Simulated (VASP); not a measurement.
Wanted: the native input for a VASP 6.6.1 run.

```
Task                   : single point
Functional             : PBEsol
Potentials or basis    : VASP PAW PBE potentials, release 64 (In_d, O)
Cutoff                 : 520 eV
k mesh                 : 1 × 1 × 1
Occupations            : fermi-dirac, width 0.05 eV
Spin                   : no spin polarisation
Dipole correction      : no
Further INCAR settings : LREAL = Auto; ALGO = Normal; EDIFF = 1e-06; NBANDS = 394
```

The structure of In32O47 (a cell with a defect) lies in POSCAR:

```
In32O47
1.0
   10.1614380000      0.0000000000      0.0000000000
    0.0000000000     10.1614380000      0.0000000000
    0.0000000000      0.0000000000     10.1614380000
In O
32 47
Direct
    0.2487100000      0.2501500000      0.2489000000
    0.4673400000      0.9984900000      0.2486000000
    0.0345300000      0.9997600000      0.7499300000
    0.2491800000      0.4669300000      0.9988700000
    0.7511400000      0.0324700000      0.9982500000
    0.0004700000      0.2490000000      0.4677300000
    0.0002400000      0.7497900000      0.0333600000
    0.0327700000      0.5000800000      0.2499400000
    0.2507100000      0.0343400000      0.4997800000
    0.4996500000      0.2491700000      0.0337500000
    0.5275800000      0.5090800000      0.2414900000
    0.7498500000      0.5327800000      0.0000600000
    0.2505600000      0.9662300000      0.9994000000
    0.4984600000      0.2479300000      0.5342300000
    0.5342800000      0.9999500000      0.7494100000
    0.9674500000      0.9981200000      0.2505100000
    0.7552200000      0.2452600000      0.2465200000
    0.7568100000      0.4709100000      0.5033100000
    0.2485100000      0.5332900000      0.4999000000
    0.0017100000      0.7514600000      0.5342100000
    0.0007200000      0.2495000000      0.9654700000
    0.2481700000      0.7516800000      0.2497900000
    0.4987700000      0.7496700000      0.4665000000
    0.2502100000      0.2499200000      0.7504900000
    0.4661700000      0.5000500000      0.7480100000
    0.7505500000      0.7505500000      0.7505800000
    0.2500000000      0.7501500000      0.7495900000
    0.7509200000      0.7488500000      0.2494800000
    0.7510200000      0.2493900000      0.7487400000
    0.9676500000      0.5010400000      0.7521900000
    0.7499300000      0.9645000000      0.4998600000
    0.4990600000      0.7505700000      0.9632200000
    0.3956900000      0.1593900000      0.3783200000
    0.1107500000      0.1540100000      0.6183400000
    0.3809900000      0.3905100000      0.1532300000
    0.3795000000      0.6122200000      0.3449600000
    0.6193100000      0.1090100000      0.1537700000
    0.1514100000      0.3820300000      0.3896200000
    0.3447500000      0.3817100000      0.6096600000
    0.1535800000      0.6180400000      0.1097400000
    0.1086700000      0.3459100000      0.1181300000
    0.1191600000      0.1096700000      0.3461100000
    0.3461700000      0.1178600000      0.1098700000
    0.6099900000      0.6564200000      0.1146300000
    0.3898000000      0.8447400000      0.1169700000
    0.8458700000      0.8811900000      0.1096300000
    0.6529200000      0.3824800000      0.1207400000
    0.8827200000      0.1098100000      0.8450800000
    0.6550900000      0.1180500000      0.6085800000
    0.8459500000      0.1172200000      0.3904400000
    0.3827000000      0.1103200000      0.6531300000
    0.8925600000      0.3466600000      0.6200600000
    0.8923900000      0.1523800000      0.1172000000
    0.8757600000      0.3889200000      0.3471200000
    0.8810700000      0.6088100000      0.1547100000
    0.1101900000      0.8454800000      0.8818700000
    0.1181900000      0.6100800000      0.6547400000
    0.1180700000      0.3897900000      0.8461500000
    0.1092100000      0.6546100000      0.3818900000
    0.6180900000      0.8855600000      0.3449500000
    0.1181200000      0.8905700000      0.1536800000
    0.3463200000      0.8843900000      0.3893500000
    0.1555500000      0.8824400000      0.6097200000
    0.3456600000      0.6180200000      0.8888600000
    0.3916400000      0.3460800000      0.8811900000
    0.6109000000      0.1554100000      0.8813600000
    0.1551600000      0.1179500000      0.8899900000
    0.8897300000      0.6539100000      0.8827400000
    0.8824000000      0.8904300000      0.6545200000
    0.6542000000      0.8818300000      0.8890600000
    0.6101800000      0.8446700000      0.6173400000
    0.3893700000      0.6540500000      0.6170000000
    0.8898800000      0.8444900000      0.3820000000
    0.6186000000      0.6077600000      0.8438500000
    0.6179200000      0.3899700000      0.6421000000
    0.3820100000      0.8908900000      0.8441600000
    0.8476400000      0.6205000000      0.6108800000
    0.6504200000      0.6073100000      0.3869500000
    0.8437600000      0.3809900000      0.8913300000
```

These files were run (other wordings do the same):

INCAR

```
SYSTEM = In32O47
ALGO     = Normal         ! electronic algorithm
EDIFF    = 1E-6           ! SCF threshold, eV
ENCUT    = 520            ! plane-wave cutoff, eV
GGA      = PS             ! functional
GGA_COMPAT= .False.      
ISIF     = 2              ! what is computed and relaxed
ISMEAR   = -1             ! smearing method
LASPH    = .True.         ! aspherical terms in the spheres
LCHARG   = .False.        ! write CHGCAR
LREAL    = Auto         
LWAVE    = .False.        ! write WAVECAR
NBANDS   = 394            ! bands
NELM     = 120            ! most SCF steps
PREC     = Accurate       ! precision mode
SIGMA    = 0.05           ! smearing width, eV
```

KPOINTS

```
k-points
0
Gamma
  1 1 1
  0 0 0
```

Potentials or basis: VASP PAW PBE potentials, release 64 (In_d, O).

The run is started by

```sh
$ cat potpaw_PBE.64/In_d/POTCAR potpaw_PBE.64/O/POTCAR > POTCAR
$ mpirun -np 1 vasp_gam > vasp.out
```

It gave:

```
Pressure               : 1.5 GPa
Largest force          : 0.634 eV/Å
Band gap on the k mesh : 1.81 eV
```

Caveat: the k points lie up to 0.62 Å⁻¹ apart; the PAW data sets were made with another functional, which shifts forces and pressure a little; spin-orbit coupling is left out, which moves the levels of the heavy elements.

Wall time 11 min on 1 thread of AMD EPYC 7R43 64-Core Processor (Zen 3), on a shared host, peak memory 0.95 GiB.
